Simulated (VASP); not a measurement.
# Cd3TeO2 (P6/mmm) in VASP: further runs, part 2 of 2

VASP 6.6.1. Earlier steps stand in the parts before.

### Step 3. Relaxation of cell and atoms, PBE

This run uses another cell than the first one, of 20.09 Å³/atom.

The input, INCAR:

```
PREC = Accurate
ENCUT = 600
EDIFF = 1E-6
ISMEAR = 0
SIGMA = 0.1
LREAL = F
LASPH = T
NELM = 100
ALGO = Normal
ISIF = 3
LWAVE = F
LCHARG = F
GGA = PE
IBRION = 2
NSW = 90
EDIFFG = -0.04
```

The input, KPOINTS:

```
Automatic mesh
0
Gamma
  3 3 6
```

The input, POSCAR:

```
Cd3TeO2
1.0
    6.3389667700      0.0000000000      0.0000000000
   -3.1694833900      5.4897062600      0.0000000000
    0.0000000000      0.0000000000      3.4637852300
Cd Te O
3 1 2
Direct
    0.0000000000      0.5000000000      0.5000000000
    0.5000000000      0.0000000000      0.5000000000
    0.5000000000      0.5000000000      0.5000000000
    0.0000000000      0.0000000000      0.0000000000
    0.6666666700      0.3333333300      0.0000000000
    0.3333333300      0.6666666700      0.0000000000
```

Potentials or basis: VASP PAW PBE potentials, release 64 (Cd, Te, O).

The run is started by

```
cat potpaw_PBE.64/Cd/POTCAR potpaw_PBE.64/Te/POTCAR potpaw_PBE.64/O/POTCAR > POTCAR
mpirun -np 1 vasp_std > vasp.out
```

OUTCAR:

```text
PREC = Accurate
   ENCUT = 600
   EDIFF = 1E-6
   ISMEAR = 0
   LREAL = F
   LASPH = T
   NELM = 100
   ISIF = 3
   GGA = PE
   IBRION = 2
   NSW = 90
   EDIFFG = -0.04

 ion  position               nearest neighbor table
   1  0.000  0.500  0.500-   5 2.52   6 2.52   5 2.52   6 2.52   3 3.17   3 3.17   2 3.17   2 3.17
                             4 3.61   4 3.61   4 3.61   4 3.61
   2  0.500  0.000  0.500-   5 2.52   6 2.52   5 2.52   6 2.52   1 3.17   1 3.17   3 3.17   3 3.17
                             4 3.61   4 3.61   4 3.61   4 3.61
   3  0.500  0.500  0.500-   5 2.52   6 2.52   5 2.52   6 2.52   1 3.17   1 3.17   2 3.17   2 3.17
                             4 3.61   4 3.61   4 3.61   4 3.61
   4  0.000  0.000  0.000-   2 3.61   2 3.61   2 3.61   2 3.61   3 3.61   3 3.61   3 3.61   3 3.61
                             1 3.61   1 3.61   1 3.61   1 3.61
   5  0.667  0.333  0.000-   1 2.52   1 2.52   2 2.52   2 2.52   3 2.52   3 2.52
   6  0.333  0.667  0.000-   1 2.52   1 2.52   2 2.52   2 2.52   3 2.52   3 2.52

  LATTYP: Found a hexagonal cell.
 ALAT       =     6.3389667700
 C/A-ratio  =     0.5464274156

  Lattice vectors:

 A1 = (   6.3389667700,   0.0000000000,   0.0000000000)
 A2 = (  -3.1694833900,   5.4897062600,   0.0000000000)
 A3 = (   0.0000000000,   0.0000000000,   3.4637852300)

[... 162 lines left out ...]

 number of electron      54.0000023 magnetization

 Free energy of the ion-electron system (eV)
  ---------------------------------------------------
  ext. energy  EPLUGINS =         0.00000000
  ---------------------------------------------------
  free energy    TOTEN  =       -17.71378337 eV

  energy without entropy =      -17.70927361  energy(sigma->0) =      -17.71152849

------------------------ aborting loop because EDIFF is reached ----------------------------------------

  FORCE on cell =-STRESS in cart. coord.  units (eV):
  Direction    XX          YY          ZZ          XY          YZ          ZX
  --------------------------------------------------------------------------------------
  -------------------------------------------------------------------------------------
  Total       -2.7104732     -2.7104732     -9.8675198      0.0000000     -0.0000000      0.0000000
  in kB      -36.0277511    -36.0277512   -131.1595903      0.0000000     -0.0000000      0.0000000
  external PRESSURE =     -67.7383642 kB  Pullay stress =       0.0000000 kB
[... 227 lines left out ...]
--------------------------------------- Ionic step        7  -------------------------------------------

 number of electron      54.0000009 magnetization

 Free energy of the ion-electron system (eV)
  ---------------------------------------------------
  ext. energy  EPLUGINS =         0.00000000
  ---------------------------------------------------
  free energy    TOTEN  =       -18.13113430 eV

  energy without entropy =      -18.12576666  energy(sigma->0) =      -18.12845048

 E-fermi :   4.2075     XC(G=0): -10.6816

 val. band max:        4.1995506357   @ k =   0.3333   0.3333   0.0000
 cond. band min:       4.4119469753   @ k =   0.0000   0.0000   0.1667
 fundamental gap:      0.2123963396
 Fermi energy:         4.2075218410

 k-point     1 :       0.0000    0.0000    0.0000
  band No.  band energies     occupation
      1     -14.3736      2.00000
      2     -14.0008      2.00000
      3      -7.7233      2.00000
      4      -5.2495      2.00000
      5      -5.2061      2.00000
      6      -5.2061      2.00000
[... 442 lines left out ...]
  FREE ENERGIE OF THE ION-ELECTRON SYSTEM (eV)
  ---------------------------------------------------
  free  energy   TOTEN  =       -18.1311343009 eV

  energy  without entropy=      -18.1257666629  energy(sigma->0) =      -18.12845048

 reached required accuracy - stopping structural energy minimisation
```

Run time: 7 min. Hardware: 1 thread of Intel Xeon Platinum 8259CL at 2.50GHz (Skylake/Cascade Lake), shared host; peak memory 0.31 GiB.

What came out:

- Free energy: -18.1311 eV
- Relaxed volume: 18.44 Å³/atom
- Relaxed cell: a = 6.327 Å, b = 6.327 Å, c = 3.192 Å, α = 90.00°, β = 90.00°, γ = 120.00°
- Space group after relaxing (to 0.1 Å): P6/mmm (No. 191)
- Energy gained by relaxing: 69.6 meV/atom
- Ionic steps: 7
- Pressure after relaxing: 0.2 GPa
- Band gap on the k mesh: zero (filled and empty bands touch)

Step by step:
| step | energy change (eV) | largest force (eV/Å) | pressure (GPa) | volume (Å³) |
| --- | --- | --- | --- | --- |
| 1 | 0.0000 | 0.0000 | -6.77 | 120.54 |
| 2 | -0.3672 | 0.0000 | 3.47 | 106.19 |
| 3 | -0.3944 | 0.0000 | 0.87 | 108.85 |
| 4 | -0.3943 | 0.0000 | 0.67 | 109.08 |
| 5 | -0.4114 | 0.0000 | 0.19 | 110.10 |
| 6 | -0.4171 | 0.0000 | -0.26 | 111.14 |
| 7 | -0.4174 | 0.0000 | 0.15 | 110.65 |

Final structure:
```
Cd Te O
1.0
     6.32708    0.00000    0.00000
    -3.16354    5.47941    0.00000
     0.00000    0.00000    3.19177
Cd Te O
3 1 2
Direct
  0.00000 0.50000 0.50000
  0.50000 0.00000 0.50000
  0.50000 0.50000 0.50000
  0.00000 0.00000 0.00000
  0.66667 0.33333 0.00000
  0.33333 0.66667 0.00000
```

Caveat: the k points lie up to 0.38 Å⁻¹ apart in the final cell; semilocal functionals underestimate gaps, and a narrow one can read as zero; spin-orbit coupling is left out, which moves the levels of the heavy elements.

### Step 4. Relaxation of cell and atoms, PBE

This run uses another cell than the first one, of 18.42 Å³/atom.

The input, INCAR:

```
SYSTEM = Cd3TeO2
PREC = Accurate
ENCUT = 600
EDIFF = 1E-7
ISMEAR = 0
SIGMA = 0.1
LREAL = .False.
LASPH = .True.
NELM = 80
ALGO = Normal
ISIF = 3
LWAVE = .False.
LCHARG = .False.
GGA = PE
IBRION = 2
NSW = 100
EDIFFG = -0.01
```

The input, KPOINTS:

```
Automatic mesh
0
Gamma
  6 6 12
  0 0 0
```

The input, POSCAR:

```
Cd3TeO2
1.0
    6.3259630448      0.0000000000      0.0000000000
   -3.1629815224      5.4784447002      0.0000000000
    0.0000000000      0.0000000000      3.1897954232
Cd Te O
3 1 2
Direct
    0.0000000000      0.5000000000      0.5000000000
    0.5000000000      0.0000000000      0.5000000000
    0.5000000000      0.5000000000      0.5000000000
    0.0000000000      0.0000000000      0.0000000000
    0.6666666667      0.3333333333      0.0000000000
    0.3333333333      0.6666666667      0.0000000000
```

The run is started by

```
cat potpaw_PBE.64/Cd/POTCAR potpaw_PBE.64/Te/POTCAR potpaw_PBE.64/O/POTCAR > POTCAR
mpirun -np 1 vasp_std > vasp.out
```

Wall time 16 min (1 thread of Intel Xeon Platinum 8259CL at 2.50GHz (Skylake/Cascade Lake), shared host); peak memory 0.4 GiB.

The run converged. Its results:

```yaml
Free_energy: -18.2750 eV
Relaxed_volume: 18.48 Å³/atom
Relaxed_cell: a = 6.377 Å, b = 6.377 Å, c = 3.148 Å, α = 90.00°, β = 90.00°, γ = 120.00°
Space_group_after_relaxing_to_0.1_Å: P6/mmm (No. 191)
Energy_gained_by_relaxing: 1.8 meV/atom
Ionic_steps: 5
Pressure_after_relaxing: 0.0 GPa
Band_gap_on_the_k_mesh: zero (bands 27 and 28 overlap by 0.56 eV)
```

The path:
```csv
step,energy change (eV),largest force (eV/Å),pressure (GPa),volume (Å³)
1,0.0000,0.0000,-0.16,110.55
2,-0.0087,0.0000,0.30,110.25
3,-0.0096,0.0000,0.50,110.12
4,-0.0108,0.0000,-0.12,111.05
5,-0.0109,0.0000,-0.02,110.89
```

Final structure:
```cif
data_structure
_symmetry_space_group_name_H-M 'P 1'
_symmetry_Int_Tables_number 1
_cell_length_a 6.3773
_cell_length_b 6.3773
_cell_length_c 3.1485
_cell_angle_alpha 90.000
_cell_angle_beta 90.000
_cell_angle_gamma 120.000
_cell_volume 110.89
loop_
_atom_site_label
_atom_site_type_symbol
_atom_site_fract_x
_atom_site_fract_y
_atom_site_fract_z
_atom_site_occupancy
Cd1 Cd 0.00000 0.50000 0.50000 1
Cd2 Cd 0.50000 0.00000 0.50000 1
Cd3 Cd 0.50000 0.50000 0.50000 1
Te1 Te 0.00000 0.00000 0.00000 1
O1 O 0.66667 0.33333 0.00000 1
O2 O 0.33333 0.66667 0.00000 1
```

Levels at points of the mesh, in eV from the Fermi level:
```csv
k point,band 24,band 25,band 26,band 27,band 28,band 29,band 30,band 31
"(0.00, 0.00, 0.00)",-2.99,-2.68,-2.68,-2.03,2.06,2.06,2.72,2.90
"(0.50, 0.00, 0.00)",-2.89,-2.45,-2.44,-0.66,0.82,2.27,2.67,2.79
"(0.00, 0.00, 0.50)",-2.49,-2.49,-0.73,-0.73,1.14,1.14,1.55,1.55
"(0.50, 0.00, 0.50)",-3.37,-2.37,-1.33,-0.77,0.10,1.23,1.62,3.88
```

Caveat: semilocal functionals underestimate gaps, and a narrow one can read as zero; spin-orbit coupling is left out, which moves the levels of the heavy elements.

### Step 5. Overview

| task | cell | k mesh | cutoff (eV) | gap on the mesh (eV) | pressure (GPa) | relaxed volume (Å³/atom) |
| --- | --- | --- | --- | --- | --- | --- |
| single point | a = 6.366, b = 6.366, c = 3.142 Å, angles 90.0, 90.0, 120.0°, 6 atoms | 6 × 6 × 12 | 520 | none | 0.5 | - |
| relaxation of cell and atoms | relaxed from a = 6.339, b = 6.339, c = 3.464 Å, angles 90.0, 90.0, 120.0°, 6 atoms | 3 × 3 × 6 | 600 | none | 0.2 | 18.44 |
| relaxation of cell and atoms | relaxed from a = 6.326, b = 6.326, c = 3.190 Å, angles 90.0, 90.0, 120.0°, 6 atoms | 6 × 6 × 12 | 600 | none | 0.0 | 18.48 |

Alike in all rows: level PBE; potentials or basis VASP PAW PBE potentials, release 64 (Cd, Te, O); no spin polarisation; smearing gaussian 0.1 eV.

Caveats: some runs use coarse meshes; semilocal functionals underestimate gaps, and a narrow one can read as zero; spin-orbit coupling is left out, which moves the levels of the heavy elements.

Total energies depend on the potentials used, so only differences within one code and one set of settings carry meaning.

The gap in the log of VASP goes by the Fermi energy; the results here count the filled bands.